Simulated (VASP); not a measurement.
# Hf2Cl5 (P-1) in VASP: single point with PBE

Aim: the single point of Hf2Cl5 with PBE.

Program: VASP 6.6.1. These are calculated values, not measurements. Logs are shortened: lines on timing, memory, paths and dates and some standing lists are left out, and cuts for length are marked.

## Step 1: The cell of the first run

The typed cell holds 7 atoms: a = 6.528 Å, b = 5.049 Å, c = 9.236 Å, α = 65.56°, β = 46.02°, γ = 53.81°.

The cell was generated, and may not be a known phase.

## Step 2: Single point, PBE

Input file INCAR:

```
PREC = Accurate
ENCUT = 500
EDIFF = 1E-6
ISMEAR = 0
SIGMA = 0.2
LREAL = False
LASPH = True
NELM = 120
ALGO = Normal
ISIF = 2
LWAVE = False
LCHARG = True
GGA = PE
LELF = True
LVHAR = True
NBANDS = 36
GGA_COMPAT = False
```

Input file KPOINTS:

```
Automatic mesh
0
Gamma
  4 3 2
```

Input file POSCAR:

```
Hf2Cl5
1.0
    6.3951141293      0.3483365969      1.2614533053
    2.7604251030      4.2194807295      0.2670312290
    4.9747210693      0.8280994171      7.7374461248
Hf Cl
2 5
Direct
    0.5000000000      0.5000000000      0.0000000000
    0.0000000000      0.5000000000      0.5000000000
    0.0000000000      0.0000000000      0.0000000000
    0.5000000000      0.0000000000      0.5000000000
    0.0000000000      0.0000000000      0.5000000000
    0.5000000000      0.0000000000      0.0000000000
    0.0000000000      0.5000000000      0.0000000000
```

Potentials or basis: VASP PAW PBE potentials, release 64 (Hf_pv, Cl).

Run with:

```
cat potpaw_PBE.64/Hf_pv/POTCAR potpaw_PBE.64/Cl/POTCAR > POTCAR
mpirun -np 1 vasp_std > vasp.out
```

OUTCAR:

```text
PREC = Accurate
   ENCUT = 500
   EDIFF = 1E-6
   ISMEAR = 0
   LREAL = False
   LASPH = True
   NELM = 120
   ISIF = 2
   GGA = PE

 ion  position               nearest neighbor table
   1  0.500  0.500  0.000-   6 2.52   6 2.52   3 2.70   3 2.70   7 3.26   7 3.26   2 3.32   2 3.32

   2  0.000  0.500  0.500-   5 2.52   5 2.52   4 2.70   4 2.70   1 3.32   1 3.32
   3  0.000  0.000  0.000-   7 2.52   7 2.52   1 2.70   1 2.70
   4  0.500  0.000  0.500-   2 2.70   2 2.70
   5  0.000  0.000  0.500-   2 2.52   2 2.52
   6  0.500  0.000  0.000-   1 2.52   1 2.52
   7  0.000  0.500  0.000-   3 2.52   3 2.52   1 3.26   1 3.26

  LATTYP: Found a triclinic cell.
 ALAT       =     5.4023695245
 B/A-ratio  =     1.5123304663
 C/A-ratio  =     1.2304356386
 COS(alpha) =     0.0076009364
 COS(beta)  =     0.0161523739
 COS(gamma) =     0.7979693943

  Lattice vectors:

 A1 = (   3.6346890263,  -3.8711441326,   0.9944220763)
 A2 = (   0.8742639233,  -8.0906248621,   0.7273908473)
 A3 = (   1.4203930600,  -0.4797628202,  -6.4759928195)

Analysis of symmetry for initial positions (statically):
=====================================================================
 Subroutine PRICEL returns:
 Original cell was already a primitive cell.

 Routine SETGRP: Setting up the symmetry group for a
 triclinic supercell.

 Subroutine GETGRP returns: Found  2 space group operations
 (whereof  2 operations were pure point group operations)
 out of a pool of  2 trial point group operations.

The static configuration has the point symmetry S_2 .

Analysis of symmetry for dynamics (positions and initial velocities):
=====================================================================
 Subroutine PRICEL returns:
 Original cell was already a primitive cell.

 Routine SETGRP: Setting up the symmetry group for a
 triclinic supercell.

 Subroutine GETGRP returns: Found  2 space group operations
 (whereof  2 operations were pure point group operations)
 out of a pool of  2 trial point group operations.

The dynamic configuration has the point symmetry S_2 .

 Subroutine INISYM returns: Found  2 space group operations
 (whereof  2 operations are pure point group operations),
 and found     1 'primitive' translations

----------------------------------------------------------------------------------------

                                     Primitive cell

  volume of cell :     176.8010

  direct lattice vectors                    reciprocal lattice vectors
     6.395114129  0.348336597  1.261453305     0.183408858 -0.113292517 -0.105795947
     2.760425103  4.219480729  0.267031229    -0.009336070  0.244379067 -0.020152104
     4.974721069  0.828099417  7.737446125    -0.029579358  0.010036435  0.147185243

  length of vectors
     6.527640274  5.049284113  9.235890368     0.240139097  0.245386222  0.150463166

  position of ions in fractional coordinates (direct lattice)
     0.500000000  0.500000000  0.000000000
     1.000000000  0.500000000  0.500000000
     0.000000000  0.000000000  0.000000000
     0.500000000  0.000000000  0.500000000
     1.000000000  0.000000000  0.500000000
     0.500000000  0.000000000  0.000000000
     0.000000000  0.500000000  0.000000000

  ion indices of the primitive-cell ions
   primitive index   ion index
                 1           1
                 2           2
                 3           3
                 4           4
                 5           5
                 6           6
                 7           7

----------------------------------------------------------------------------------------

 KPOINTS: Automatic mesh

Automatic generation of k-mesh.
 Grid dimensions read from file:
 generate k-points for:    4    3    2

 Generating k-lattice:

  Cartesian coordinates                     Fractional coordinates (reciprocal lattice)
     0.045852214 -0.028323129 -0.026448987     0.250000000  0.000000000 -0.000000000
    -0.003112023  0.081459689 -0.006717368     0.000000000  0.333333333  0.000000000
    -0.014789679  0.005018218  0.073592622     0.000000000  0.000000000  0.500000000

  Length of vectors
     0.060034774  0.081795407  0.075231583

  Shift w.r.t. Gamma in fractional coordinates (k-lattice)
     0.000000000  0.000000000  0.000000000

 Subroutine IBZKPT returns following result:
 ===========================================

 Found     14 irreducible k-points:

 Following reciprocal coordinates:
            Coordinates               Weight
  0.000000  0.000000  0.000000      1.000000
  0.250000  0.000000 -0.000000      2.000000
  0.500000  0.000000 -0.000000      1.000000
  0.000000  0.333333  0.000000      2.000000
  0.250000  0.333333  0.000000      2.000000
  0.500000  0.333333  0.000000      2.000000
 -0.250000  0.333333 -0.000000      2.000000
 -0.000000 -0.000000  0.500000      1.000000
  0.250000 -0.000000  0.500000      2.000000
  0.500000  0.000000  0.500000      1.000000
 -0.000000  0.333333  0.500000      2.000000
  0.250000  0.333333  0.500000      2.000000
  0.500000  0.333333  0.500000      2.000000
 -0.250000  0.333333  0.500000      2.000000
   k-points           NKPTS =     14   k-points in BZ     NKDIM =     14   number of bands    NBANDS=     36
   number of dos      NEDOS =    301   number of ions     NIONS =      7
   total plane-waves  NPLWV = 134400
   dimension x,y,z NGX =    48 NGY =   40 NGZ =   70
   dimension x,y,z NGXF=    96 NGYF=   80 NGZF=  140
   ions per type =               2   5
   NGX,Y,Z   is equivalent  to a cutoff of  12.22, 13.17, 12.60 a.u.
   NGXF,Y,Z  is equivalent  to a cutoff of  24.45, 26.34, 25.20 a.u.
 SYSTEM =  unknown system
   PREC   = accura    normal or accurate (medium, high low for compatibility)
   ISTART =      0    job   : 0-new  1-cont  2-samecut
   ICHARG =      2    charge: 1-file 2-atom 10-const
   ISPIN  =      1    spin polarized calculation?
   LNONCOLLINEAR =      F non collinear calculations
   LSORBIT =      F    spin-orbit coupling
   LASPH  =      T    aspherical Exc in radial PAW
   ENCUT  =  500.0 eV  36.75 Ry    6.06 a.u.  11.90  9.21 16.84*2*pi/ulx,y,z
   NELM   =    120;   NELMIN=  2; NELMDL= -5     # of ELM steps
   EDIFF  = 0.1E-05   stopping-criterion for ELM
   LREAL  =      F    real-space projection
   EDIFFG = 0.1E-04   stopping-criterion for IOM
   NSW    =      0    number of steps for IOM
   IBRION =     -1    ionic relax: 0-MD 1-quasi-New 2-CG
   NFREE  =      0    steps in history (QN), initial steepest desc. (CG)
   ISIF   =      2    stress and relaxation
   ISYM   =      2    0-nonsym 1-usesym 2-fastsym
   POTIM  = 0.5000    time-step for ionic-motion
   TEBEG  =    0.0;   TEEND  =   0.0 temperature during run
   PSTRESS=    0.0 pullay stress
   NELECT =      55.0000    total number of electrons
   NUPDOWN=      -1.0000    fix difference up-down
   EMIN   =  10.00;   EMAX   =-10.00  energy-range for DOS
   EFERMI =   0.00;   METHOD = LEGACY
   ISMEAR =     0;   SIGMA  =   0.20  broadening in eV -4-tet -1-fermi 0-gaus
   EFERMI_NEDOS =   21; number of points for ismear=-14 and -15
   IALGO  =     38    algorithm
   IMIX   =      4    mixing-type and parameters
     AMIX     =   0.40;   BMIX     =  1.00
     AMIX_MAG =   1.60;   BMIX_MAG =  1.00
  volume/ion in A,a.u.               =      25.26       170.44
  Fermi-wavevector in a.u.,A,eV,Ry     =   1.109262  2.096201 16.741453  1.230462
  Thomas-Fermi vector in A             =   2.245799
   LORBIT       =      0    0 simple, 1 ext, 2 COOP (PROOUT), +10 PAW based schemes
   GGA     = PE    functional components
   LHFCALC =     F    Hartree Fock is set to
   AEXX    =    0.0000 exact exchange contribution
   IVDW    =     0    specifies the selected vdW correction
   LEPSILON=     F    determine dielectric tensor
   LRPA    =     F    only Hartree local field effects (RPA)
 non-spin polarized calculation
 Gauss-broadening in eV      SIGMA  =   0.20
  energy-cutoff  :      500.00
  volume of cell :      176.80
 maximum number of plane-waves:      4510
   NGX = 23   NGY = 19   NGZ = 33

 number of electron      54.9999997 magnetization

 Free energy of the ion-electron system (eV)
  ---------------------------------------------------
  ext. energy  EPLUGINS =         0.00000000
  ---------------------------------------------------
  free energy    TOTEN  =       -33.09917868 eV

  energy without entropy =      -33.05351698  energy(sigma->0) =      -33.07634783

 E-fermi :   3.3637     XC(G=0):  -8.9842

 val. band max:        3.2706985543   @ k =   0.0000   0.0000   0.0000
 cond. band min:       3.4175394359   @ k =  -0.0000  -0.0000   0.5000
 fundamental gap:      0.1468408816
 Fermi energy:         3.3636705058

 k-point     1 :       0.0000    0.0000    0.0000
  band No.  band energies     occupation
      1     -29.3769      2.00000
      2     -29.2782      2.00000
      3     -29.1960      2.00000
      4     -29.1384      2.00000
      5     -28.8780      2.00000
      6     -28.6359      2.00000
[... 28 lines left out ...]
     35       5.2214      0.00000
     36       5.3243      0.00000

 k-point     2 :       0.2500    0.0000   -0.0000
  band No.  band energies     occupation
      1     -29.3771      2.00000
      2     -29.2791      2.00000
      3     -29.1973      2.00000
      4     -29.1399      2.00000
      5     -28.8465      2.00000
      6     -28.6686      2.00000
[... 28 lines left out ...]
     35       5.1807      0.00000
     36       5.3912      0.00000

 k-point     3 :       0.5000    0.0000   -0.0000
  band No.  band energies     occupation
      1     -29.3773      2.00000
      2     -29.2800      2.00000
      3     -29.1988      2.00000
      4     -29.1415      2.00000
      5     -28.7922      2.00000
      6     -28.7241      2.00000
[... 28 lines left out ...]
     35       5.0175      0.00000
     36       5.5405      0.00000
[... 352 lines left out ...]
 k-point    13 :       0.5000    0.3333    0.5000
  band No.  band energies     occupation
      1     -29.3818      2.00000
      2     -29.2835      2.00000
      3     -29.1997      2.00000
      4     -29.1448      2.00000
      5     -28.8778      2.00000
      6     -28.6358      2.00000
[... 28 lines left out ...]
     35       6.0107      0.00000
     36       6.0779      0.00000

 k-point    14 :      -0.2500    0.3333    0.5000
  band No.  band energies     occupation
      1     -29.3821      2.00000
      2     -29.2850      2.00000
      3     -29.2011      2.00000
      4     -29.1470      2.00000
      5     -28.8463      2.00000
      6     -28.6685      2.00000
[... 28 lines left out ...]
     35       7.4840      0.00000
     36       7.7283      0.00000

------------------------ aborting loop because EDIFF is reached ----------------------------------------

  FORCE on cell =-STRESS in cart. coord.  units (eV):
  Direction    XX          YY          ZZ          XY          YZ          ZX
  --------------------------------------------------------------------------------------
  -------------------------------------------------------------------------------------
  Total       -0.6453029     -0.5600253     -0.2786679      0.1675377      0.0343616     -0.0173180
  in kB       -5.8477577     -5.0749693     -2.5252986      1.5182323      0.3113862     -0.1569362
  external PRESSURE =      -4.4826752 kB  Pullay stress =       0.0000000 kB

 VOLUME and BASIS-vectors are now :
 -----------------------------------------------------------------------------
  energy-cutoff  :      500.00
  volume of cell :      176.80
      direct lattice vectors                 reciprocal lattice vectors
     6.395114129  0.348336597  1.261453305     0.183408858 -0.113292517 -0.105795947
     2.760425103  4.219480729  0.267031229    -0.009336070  0.244379067 -0.020152104
     4.974721069  0.828099417  7.737446125    -0.029579358  0.010036435  0.147185243

 POSITION                                       TOTAL-FORCE (eV/Angst)
 -----------------------------------------------------------------------------------
      4.57777      2.28391      0.76424         0.000000     -0.000000      0.000000
      3.86757      2.52379      4.00224         0.000000      0.000000      0.000000
      0.00000      0.00000      0.00000         0.000000      0.000000      0.000000
      5.68492      0.58822      4.49945         0.000000     -0.000000      0.000000
      2.48736      0.41405      3.86872         0.000000      0.000000      0.000000
      3.19756      0.17417      0.63073        -0.000000      0.000000      0.000000
      1.38021      2.10974      0.13352         0.000000      0.000000      0.000000
 -----------------------------------------------------------------------------------
    total drift:                                0.000000     -0.000000      0.000000

  FREE ENERGIE OF THE ION-ELECTRON SYSTEM (eV)
  ---------------------------------------------------
  free  energy   TOTEN  =       -33.0991786823 eV

  energy  without entropy=      -33.0535169771  energy(sigma->0) =      -33.07634783
```

It took 91 s on 1 thread of Intel Xeon (Emerald Rapids), shared host; peak memory 0.38 GiB.

Results:

| Item | Value |
| --- | --- |
| Free energy | -33.0992 eV |
| Pressure | -0.4 GPa |
| Band gap on the k mesh | zero (an odd number of electrons rules out a gap without spin polarisation) |

Caveat: the k points lie up to 0.48 Å⁻¹ apart, too coarse for converged energies and pressures of a metal; spin-orbit coupling is left out, which moves the levels of the heavy elements; an odd number of electrons without spin polarisation forces a metal; a magnetic or distorted state may lie lower.

The gap in the log of VASP goes by the Fermi energy; the results here count the filled bands.